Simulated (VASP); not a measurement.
Set up this calculation in VASP 6.6.1, as the native input.

* Task: single point
* Functional: PBEsol
* Potentials or basis: VASP PAW PBE potentials, release 64 (Sn_d, Te)
* Cutoff: 500 eV
* k mesh: 8 × 8 × 8
* Occupations: gaussian, width 0.01 eV
* Spin: non-collinear spin, zero start, spin-orbit coupling
* Starting moments: [[0.0, 0.0, 0.0], [0.0, 0.0, 0.0]] μB
* Dipole correction: no
* Further INCAR settings: ALGO = Normal; EDIFF = 1e-06; NBANDS = 32

The structure of SnTe lies in POSCAR:

```
SnTe
1.0
    0.0000000000      3.1128795069      3.1466517696
    3.1128795069      0.0000000000      3.1466517696
    3.1128795069      3.1128795069      0.0000000000
Sn Te
1 1
Direct
    0.0000000000      0.0000000000      0.0000000000
    0.5000000000      0.5000000000      0.5000000000
```

One way to write it, as run:

INCAR

```
SYSTEM = SnTe
ALGO = Normal
EDIFF = 1E-6
ENCUT = 500
GGA = PS
GGA_COMPAT = .FALSE.
ISIF = 2
ISMEAR = 0
LASPH = .TRUE.
LCHARG = .FALSE.
LNONCOLLINEAR = .TRUE.
LORBIT = 11
LORBMOM = .TRUE.
LREAL = .FALSE.
LSORBIT = .TRUE.
LWAVE = .FALSE.
MAGMOM = 0 0 0 0 0 0
NBANDS = 32
NELM = 200
PREC = Accurate
SIGMA = 0.01
```

KPOINTS

```
k-points
0
G
  8 8 8
  0 0 0
```

Potentials or basis: VASP PAW PBE potentials, release 64 (Sn_d, Te).

Launch:

```console
$ cat potpaw_PBE.64/Sn_d/POTCAR potpaw_PBE.64/Te/POTCAR > POTCAR
$ mpirun -np 1 vasp_ncl > vasp.out
```

It gave:

| Property | Result |
| --- | --- |
| Pressure | 1.0 GPa |
| Net moment | 0.00 μB per cell |
| Valence electrons inside the program's atomic spheres | Sn 12.11; Te 3.38 |

Caveat: the PAW data sets were made with another functional, which shifts forces and pressure a little.

Wall time 3.5 min on 1 thread of Oxide Virtual Turin-like Processor, with other jobs on the host, peak memory 0.37 GiB.
